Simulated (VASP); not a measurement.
Wanted: the native input for a VASP 6.6.1 run.

| Property | Result |
| --- | --- |
| Task | single point |
| Functional | r2SCAN |
| Potentials or basis | VASP PAW PBE potentials, release 64 (Mg, K_sv, Sn_d, Au) |
| Cutoff | 520 eV |
| k mesh | 4 × 4 × 4, shifted |
| Occupations | fermi-dirac, width 0.1 eV |
| Spin | no spin polarisation |
| Dipole correction | no |
| Further INCAR settings | ALGO = Normal; EDIFF = 1e-07; NBANDS = 26 |

System: KMgSnAu.

```xyz
4
Lattice="4.1704 0.2225 -1.0905 -0.1353 5.0775 0.7994 0.7626 0.9231 4.7846" Properties=species:S:1:pos:R:3 pbc="T T T"
Mg    1.3833    2.7773    1.1750
K     3.0826    5.4521    1.1358
Sn    1.5824    4.1883    3.4596
Au    0.9615    1.5518    3.4763
```

These files were run (other wordings do the same):

POSCAR

```
KMgSnAu
1.0
    4.1704270000      0.2225470000     -1.0905190000
   -0.1353190000      5.0774660000      0.7994490000
    0.7625520000      0.9231280000      4.7845790000
Mg K Sn Au
1 1 1 1
Direct
    0.3050250000      0.4912580000      0.2330290000
    0.7283210000      0.9988640000      0.2365000000
    0.2790980000      0.6906050000      0.6712890000
    0.1040590000      0.1698080000      0.7219140000
```

INCAR.step1

```
PREC = Accurate
ENCUT = 520
ISMEAR = -1
SIGMA = 0.1
LREAL = F
LASPH = T
NELM = 60
NBANDS = 26
GGA = PE
ALGO = Normal
EDIFF = 1E-4
LWAVE = T
LCHARG = F
```

INCAR.step2

```
PREC = Accurate
ENCUT = 520
EDIFF = 1E-7
ISMEAR = -1
SIGMA = 0.1
LREAL = F
LASPH = T
NELM = 60
ALGO = Normal
ISIF = 2
LWAVE = F
LCHARG = F
METAGGA = R2SCAN
LMIXTAU = T
NBANDS = 26
ISTART = 1
```

KPOINTS

```
Automatic mesh
0
Gamma
  4 4 4
  0.5 0.5 0.5
```

Potentials or basis: VASP PAW PBE potentials, release 64 (Mg, K_sv, Sn_d, Au).

Launch:

```console
$ cat potpaw_PBE.64/Mg/POTCAR potpaw_PBE.64/K_sv/POTCAR potpaw_PBE.64/Sn_d/POTCAR potpaw_PBE.64/Au/POTCAR > POTCAR
$ cp INCAR.step1 INCAR
$ mpirun -np 1 vasp_std > vasp.out
$ cp INCAR.step2 INCAR
$ mpirun -np 1 vasp_std > vasp.out
```

Results of the run:

The pressure is 8.2 GPa and the largest force is 1.157 eV/Å. The band gap on the k mesh is zero (bands 18 and 19 overlap by 0.26 eV).

Caveat: the k points lie up to 0.37 Å⁻¹ apart; the PAW data sets were made with another functional, which shifts forces and pressure a little; spin-orbit coupling is left out, which moves the levels of the heavy elements.

Wall time 3.4 min on 1 thread of Intel(R) Xeon(R) Platinum 8375C CPU @ 2.90GHz (Ice Lake), with other jobs on the host, peak memory 0.3 GiB.
